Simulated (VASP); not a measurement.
# MnO (Fm-3m) in VASP: single point with PBE+U

Aim: the single point of MnO with PBE+U.

Program: VASP 6.6.1. These are calculated values, not measurements. Logs are shortened: lines on timing, memory, paths and dates and some standing lists are left out, and cuts for length are marked.

### 1 The cell of the first run

Symmetry: Fm-3m, No. 225, cubic system. The conventional cell has a = 4.452 Å, b = 4.452 Å, c = 4.452 Å, α = 90.00°, β = 90.00°, γ = 90.00°. Mn (site symmetry m-3m) has 6 O at 2.23 Å within 2.9 Å. Within 2.9 Å of O (site symmetry m-3m) lie 6 Mn at 2.23 Å.

### 2 Single point, PBE+U

File POSCAR:

```
MnO
1.0
    4.4522938500      2.2261469200      2.2261469200
    2.2261469200      4.4522938500      2.2261469200
    2.2261469200      2.2261469200      4.4522938500
Mn O
2 2
Direct
    0.0000000000      0.0000000000      0.0000000000
    0.5000000000      0.5000000000      0.5000000000
    0.2500000000      0.2500000000      0.2500000000
    0.7500000000      0.7500000000      0.7500000000
```

File INCAR.step1:

```
PREC     = Accurate       # precision mode
ENCUT    = 520            # plane-wave cutoff, eV
EDIFF    = 1E-6           # SCF threshold, eV
ISMEAR   = -1             # smearing method
SIGMA    = 0.0521         # smearing width, eV
LREAL    = False          # projectors in reciprocal space
LASPH    = True           # aspherical terms in the spheres
NELM     = 200            # most SCF steps
ALGO     = Normal         # electronic algorithm
ISIF     = 2              # what is computed and relaxed
LWAVE    = False          # write WAVECAR
LCHARG   = True           # write CHGCAR
LMAXMIX  = 4              # l up to which the mixer works
LDAU     = True           # DFT+U
LDAUTYPE = 2            
LDAUL    = 2 -1           # shell
LDAUU    = 1.03 0         # U, eV
LDAUJ    = 0 0          
LDAUPRINT= 1            
GGA      = PE             # functional
NBANDS   = 27             # bands
GGA_COMPAT= False        
NEDOS    = 2001           # points of the DOS
LORBIT   = 11             # projections on sites
```

File KPOINTS.step1:

```
Automatic mesh
0
Gamma
  7 7 7
```

File INCAR.step2:

```
PREC     = Accurate       # precision mode
ENCUT    = 520            # plane-wave cutoff, eV
EDIFF    = 1E-6           # SCF threshold, eV
ISMEAR   = -5             # smearing method
SIGMA    = 0.0521         # smearing width, eV
LREAL    = False          # projectors in reciprocal space
LASPH    = True           # aspherical terms in the spheres
NELM     = 200            # most SCF steps
ALGO     = Normal         # electronic algorithm
ISIF     = 2              # what is computed and relaxed
LWAVE    = False          # write WAVECAR
LCHARG   = False          # write CHGCAR
LMAXMIX  = 4              # l up to which the mixer works
LDAU     = True           # DFT+U
LDAUTYPE = 2            
LDAUL    = 2 -1           # shell
LDAUU    = 1.03 0         # U, eV
LDAUJ    = 0 0          
LDAUPRINT= 1            
GGA      = PE             # functional
LORBIT   = 11             # projections on sites
NBANDS   = 27             # bands
NEDOS    = 1001           # points of the DOS
ICHARG   = 11             # starting density
GGA_COMPAT= False
```

File KPOINTS.step2:

```
Automatic mesh
0
Gamma
  11 11 11
```

Potentials or basis: VASP PAW PBE potentials, release 64 (Mn_pv, O).

Run with:

```sh
> cat potpaw_PBE.64/Mn_pv/POTCAR potpaw_PBE.64/O/POTCAR > POTCAR
> cp INCAR.step1 INCAR
> cp KPOINTS.step1 KPOINTS
> mpirun -np 1 vasp_std > vasp.out
> cp INCAR.step2 INCAR
> cp KPOINTS.step2 KPOINTS
> mpirun -np 1 vasp_std > vasp.out
```

OUTCAR:

```text
PREC = Accurate
   ENCUT = 520
   EDIFF = 1E-6
   ISMEAR = -5
   LREAL = False
   LASPH = True
   NELM = 200
   ISIF = 2
   GGA = PE
   LORBIT = 11
   ICHARG = 11

 ion  position               nearest neighbor table
   1  0.000  0.000  0.000-   4 2.23   4 2.23   4 2.23   3 2.23   3 2.23   3 2.23   2 3.15   2 3.15
                             2 3.15   2 3.15   2 3.15   2 3.15
   2  0.500  0.500  0.500-   3 2.23   3 2.23   3 2.23   4 2.23   4 2.23   4 2.23   1 3.15   1 3.15
                             1 3.15   1 3.15   1 3.15   1 3.15
   3  0.250  0.250  0.250-   1 2.23   1 2.23   1 2.23   2 2.23   2 2.23   2 2.23
   4  0.750  0.750  0.750-   2 2.23   2 2.23   2 2.23   1 2.23   1 2.23   1 2.23

  LATTYP: Found a trigonal (rhomboedric) cell.
 ALAT       =     5.4529240546
 COS(alpha) =     0.8333333323

  Lattice vectors:

 A1 = (   4.4522938500,   2.2261469200,   2.2261469200)
 A2 = (   2.2261469200,   4.4522938500,   2.2261469200)
 A3 = (   2.2261469200,   2.2261469200,   4.4522938500)

Analysis of symmetry for initial positions (statically):
=====================================================================
 Subroutine PRICEL returns following result:

  LATTYP: Found a face centered cubic cell.
 ALAT       =     4.4522938600

  Lattice vectors:

 A1 = (   0.0000000000,  -2.2261469300,   2.2261469300)
 A2 = (  -2.2261469300,   0.0000000000,   2.2261469300)
 A3 = (  -2.2261469250,  -2.2261469250,   0.0000000050)

   2 primitive cells build up your supercell.

 Routine SETGRP: Setting up the symmetry group for a
 trigonal (rhombohedral) supercell.

 Subroutine GETGRP returns: Found 12 space group operations
 (whereof 12 operations were pure point group operations)
 out of a pool of 12 trial point group operations.

The static configuration has the point symmetry D_3d.

Analysis of symmetry for dynamics (positions and initial velocities):
=====================================================================
 Subroutine PRICEL returns following result:

  LATTYP: Found a face centered cubic cell.
 ALAT       =     4.4522938600

  Lattice vectors:

 A1 = (   0.0000000000,  -2.2261469300,   2.2261469300)
 A2 = (  -2.2261469300,   0.0000000000,   2.2261469300)
 A3 = (  -2.2261469250,  -2.2261469250,   0.0000000050)

   2 primitive cells build up your supercell.

 Routine SETGRP: Setting up the symmetry group for a
 trigonal (rhombohedral) supercell.

 Subroutine GETGRP returns: Found 12 space group operations
 (whereof 12 operations were pure point group operations)
 out of a pool of 12 trial point group operations.

The dynamic configuration has the point symmetry D_3d.

 Subroutine INISYM returns: Found 12 space group operations
 (whereof 12 operations are pure point group operations),
 and found     2 'primitive' translations

----------------------------------------------------------------------------------------

                                     Primitive cell

  volume of cell :      22.0644

  direct lattice vectors                    reciprocal lattice vectors
     0.000000000 -2.226146930  2.226146930     0.224603324 -0.224603324  0.224603324
    -2.226146930  0.000000000  2.226146930    -0.224603324  0.224603324  0.224603324
    -2.226146925 -2.226146925  0.000000005    -0.224603325 -0.224603325 -0.224603325

  length of vectors
     3.148247180  3.148247180  3.148247173     0.389024369  0.389024369  0.389024370

  position of ions in fractional coordinates (direct lattice)
     0.000000000  0.000000000  0.000000000
[... 113 lines left out ...]
   LEPSILON=     F    determine dielectric tensor
   LRPA    =     F    only Hartree local field effects (RPA)
 non-spin polarized calculation
 Fermi weights with tetrahedron method with Bloechl corrections
  energy-cutoff  :      520.00
  volume of cell :       44.13
 maximum number of plane-waves:      1202
 NGX is ok and might be reduce to    42

atom =   1  type =  1  l = 2

 onsite density matrix

spin component  1

  0.7536  0.0000  0.0001  0.0000 -0.0000
  0.0000  0.7536 -0.0000  0.0000  0.0001
  0.0001 -0.0000  0.1411 -0.0000 -0.0000
  0.0000  0.0000 -0.0000  0.7536 -0.0001
 -0.0000  0.0001 -0.0000 -0.0001  0.1411

spin component  2

  0.7536  0.0000  0.0001  0.0000 -0.0000
  0.0000  0.7536 -0.0000  0.0000  0.0001
  0.0001 -0.0000  0.1411 -0.0000 -0.0000
  0.0000  0.0000 -0.0000  0.7536 -0.0001
 -0.0000  0.0001 -0.0000 -0.0001  0.1411

 occupancies and eigenvectors

  o =  0.1411  v = -0.0001  0.0001  1.0000  0.0001  0.0000  0.0000  0.0000  0.0000  0.0000  0.0000      0.0000  0.0000  0.0000  0.0000  0.0000  0.0000  0.0000  0.0000  0.0000  0.0000
  o =  0.1411  v =  0.0000  0.0000  0.0000  0.0000  0.0000 -0.0001  0.0001  1.0000  0.0001  0.0000      0.0000  0.0000  0.0000  0.0000  0.0000  0.0000  0.0000  0.0000  0.0000  0.0000
  o =  0.1411  v =  0.0000 -0.0001 -0.0000  0.0001  1.0000  0.0000  0.0000  0.0000  0.0000  0.0000      0.0000  0.0000  0.0000  0.0000  0.0000  0.0000  0.0000  0.0000  0.0000  0.0000
  o =  0.1411  v =  0.0000  0.0000  0.0000  0.0000  0.0000  0.0000 -0.0001 -0.0000  0.0001  1.0000      0.0000  0.0000  0.0000  0.0000  0.0000  0.0000  0.0000  0.0000  0.0000  0.0000
  o =  0.7535  v =  0.8166 -0.4082  0.0002 -0.4082 -0.0000  0.0000  0.0000  0.0000  0.0000  0.0000      0.0000  0.0000  0.0000  0.0000  0.0000  0.0000  0.0000  0.0000  0.0000  0.0000
  o =  0.7535  v =  0.0000  0.0000  0.0000  0.0000  0.0000  0.8166 -0.4082  0.0002 -0.4082 -0.0000      0.0000  0.0000  0.0000  0.0000  0.0000  0.0000  0.0000  0.0000  0.0000  0.0000
  o =  0.7535  v =  0.0000  0.0000  0.0000  0.0000  0.0000  0.0000  0.7071  0.0000 -0.7071  0.0002      0.0000  0.0000  0.0000  0.0000  0.0000  0.0000  0.0000  0.0000  0.0000  0.0000
  o =  0.7535  v =  0.0000  0.7071  0.0000 -0.7071  0.0002  0.0000  0.0000  0.0000  0.0000  0.0000      0.0000  0.0000  0.0000  0.0000  0.0000  0.0000  0.0000  0.0000  0.0000  0.0000
  o =  0.7537  v =  0.5772  0.5774 -0.0000  0.5774 -0.0000  0.0000  0.0000  0.0000  0.0000  0.0000      0.0000  0.0000  0.0000  0.0000  0.0000  0.0000  0.0000  0.0000  0.0000  0.0000
  o =  0.7537  v =  0.0000  0.0000  0.0000  0.0000  0.0000  0.5772  0.5774 -0.0000  0.5774 -0.0000      0.0000  0.0000  0.0000  0.0000  0.0000  0.0000  0.0000  0.0000  0.0000  0.0000

atom =   2  type =  1  l = 2

 onsite density matrix

spin component  1

  0.7536  0.0000  0.0001  0.0000  0.0000
  0.0000  0.7536 -0.0000  0.0000  0.0001
  0.0001 -0.0000  0.1411 -0.0000  0.0000
  0.0000  0.0000 -0.0000  0.7536 -0.0001
  0.0000  0.0001  0.0000 -0.0001  0.1411

spin component  2

  0.7536  0.0000  0.0001  0.0000  0.0000
  0.0000  0.7536 -0.0000  0.0000  0.0001
  0.0001 -0.0000  0.1411 -0.0000  0.0000
  0.0000  0.0000 -0.0000  0.7536 -0.0001
  0.0000  0.0001  0.0000 -0.0001  0.1411

 occupancies and eigenvectors

  o =  0.1411  v = -0.0001  0.0001  1.0000  0.0001 -0.0000  0.0000  0.0000  0.0000  0.0000  0.0000      0.0000  0.0000  0.0000  0.0000  0.0000  0.0000  0.0000  0.0000  0.0000  0.0000
  o =  0.1411  v =  0.0000  0.0000  0.0000  0.0000  0.0000 -0.0001  0.0001  1.0000  0.0001 -0.0000      0.0000  0.0000  0.0000  0.0000  0.0000  0.0000  0.0000  0.0000  0.0000  0.0000
  o =  0.1411  v = -0.0000 -0.0001  0.0000  0.0001  1.0000  0.0000  0.0000  0.0000  0.0000  0.0000      0.0000  0.0000  0.0000  0.0000  0.0000  0.0000  0.0000  0.0000  0.0000  0.0000
  o =  0.1411  v =  0.0000  0.0000  0.0000  0.0000  0.0000 -0.0000 -0.0001  0.0000  0.0001  1.0000      0.0000  0.0000  0.0000  0.0000  0.0000  0.0000  0.0000  0.0000  0.0000  0.0000
  o =  0.7535  v =  0.8166 -0.4082  0.0002 -0.4082 -0.0000  0.0000  0.0000  0.0000  0.0000  0.0000      0.0000  0.0000  0.0000  0.0000  0.0000  0.0000  0.0000  0.0000  0.0000  0.0000
  o =  0.7535  v =  0.0000  0.0000  0.0000  0.0000  0.0000  0.8166 -0.4082  0.0002 -0.4082 -0.0000      0.0000  0.0000  0.0000  0.0000  0.0000  0.0000  0.0000  0.0000  0.0000  0.0000
  o =  0.7535  v =  0.0000  0.0000  0.0000  0.0000  0.0000  0.0000  0.7071  0.0000 -0.7071  0.0002      0.0000  0.0000  0.0000  0.0000  0.0000  0.0000  0.0000  0.0000  0.0000  0.0000
  o =  0.7535  v =  0.0000  0.7071  0.0000 -0.7071  0.0002  0.0000  0.0000  0.0000  0.0000  0.0000      0.0000  0.0000  0.0000  0.0000  0.0000  0.0000  0.0000  0.0000  0.0000  0.0000
  o =  0.7537  v =  0.5772  0.5774 -0.0000  0.5774 -0.0000  0.0000  0.0000  0.0000  0.0000  0.0000      0.0000  0.0000  0.0000  0.0000  0.0000  0.0000  0.0000  0.0000  0.0000  0.0000
  o =  0.7537  v =  0.0000  0.0000  0.0000  0.0000  0.0000  0.5772  0.5774 -0.0000  0.5774 -0.0000      0.0000  0.0000  0.0000  0.0000  0.0000  0.0000  0.0000  0.0000  0.0000  0.0000

 number of electron      37.9999983 magnetization

 Free energy of the ion-electron system (eV)
  ---------------------------------------------------
  ext. energy  EPLUGINS =         0.00000000
  ---------------------------------------------------
  free energy    TOTEN  =       -26.56873884 eV

  energy without entropy =      -26.56873884  energy(sigma->0) =      -26.56873884

 E-fermi :   6.7595     XC(G=0): -11.9647

 val. band max:        6.7601103724   @ k =   0.1818   0.1818   0.0000
 cond. band min:       6.7424267173   @ k =   0.0000   0.0000   0.0000
 fundamental gap:     -0.0176836551
 Fermi energy:         6.7595249489

 k-point     1 :       0.0000    0.0000    0.0000
  band No.  band energies     occupation
      1     -41.2138      2.00000
      2     -41.1546      2.00000
      3     -41.1545      2.00000
      4     -41.1463      2.00000
      5     -41.1461      2.00000
      6     -41.1460      2.00000
[... 709 lines left out ...]
     26      14.9942      0.00000
     27      15.1091      0.00000

 [... further k-points ...]

------------------------ aborting loop because EDIFF is reached ----------------------------------------

  FORCE on cell =-STRESS in cart. coord.  units (eV):
  Direction    XX          YY          ZZ          XY          YZ          ZX
  --------------------------------------------------------------------------------------
  -------------------------------------------------------------------------------------
  Total       -9.6557114     -9.6557114     -9.6557114      0.0208779      0.0208779      0.0208779
  in kB     -350.5689058   -350.5689058   -350.5689058      0.7580121      0.7580121      0.7580121
  external PRESSURE =    -350.5689058 kB  Pullay stress =       0.0000000 kB

 VOLUME and BASIS-vectors are now :
 -----------------------------------------------------------------------------
  energy-cutoff  :      520.00
  volume of cell :       44.13
      direct lattice vectors                 reciprocal lattice vectors
     4.452293850  2.226146920  2.226146920     0.336904986 -0.112301662 -0.112301662
     2.226146920  4.452293850  2.226146920    -0.112301662  0.336904986 -0.112301662
     2.226146920  2.226146920  4.452293850    -0.112301662 -0.112301662  0.336904986

 POSITION                                       TOTAL-FORCE (eV/Angst)
 -----------------------------------------------------------------------------------
      0.00000      0.00000      0.00000        -0.000000     -0.000000     -0.000000
      4.45229      4.45229      4.45229        -0.000000     -0.000000      0.000000
      2.22615      2.22615      2.22615        -0.000000      0.000000     -0.000000
      6.67844      6.67844      6.67844         0.000000      0.000000     -0.000000
 -----------------------------------------------------------------------------------
    total drift:                                0.000000     -0.000000     -0.000000

  FREE ENERGIE OF THE ION-ELECTRON SYSTEM (eV)
  ---------------------------------------------------
  free  energy   TOTEN  =       -26.5687388404 eV

  energy  without entropy=      -26.5687388404  energy(sigma->0) =      -26.56873884

 total charge

# of ion       s       p       d       tot
------------------------------------------
    1        0.178   6.148   5.052  11.378
    2        0.178   6.148   5.052  11.378
    3        1.543   3.387   0.000   4.930
    4        1.543   3.387   0.000   4.930
--------------------------------------------------
tot          3.442  19.070  10.104  32.616
```

Run time: 5.4 min. Hardware: 1 thread of Intel Xeon (Emerald Rapids), shared host; peak memory 0.34 GiB.

Results:

* Valence electrons inside the program's atomic spheres: Mn 11.38; O 4.93

Levels at points of the mesh, in eV from the Fermi level:
| k point | band 15 | band 16 | band 17 | band 18 | band 19 | band 20 | band 21 | band 22 | band 23 | band 24 |
| --- | --- | --- | --- | --- | --- | --- | --- | --- | --- | --- |
| (0.00, 0.00, 0.00) | -1.18 | -1.18 | -1.18 | -0.19 | -0.19 | -0.02 | -0.02 | -0.01 | 0.62 | 2.23 |

Eigenvalues of the final occupation matrices:
| site | spin | trace | eigenvalues |
| --- | --- | --- | --- |
| site 1 d | 1 | 2.54 | 0.14 0.14 0.75 0.75 0.75 |
| site 1 d | 2 | 2.54 | 0.14 0.14 0.75 0.75 0.75 |
| site 2 d | 1 | 2.54 | 0.14 0.14 0.75 0.75 0.75 |
| site 2 d | 2 | 2.54 | 0.14 0.14 0.75 0.75 0.75 |

Caveat: the run has no spin polarisation; U without spin polarisation on a metal has little footing. Spin polarisation is off, so any magnetic state and its effect on volume and gap are missing.
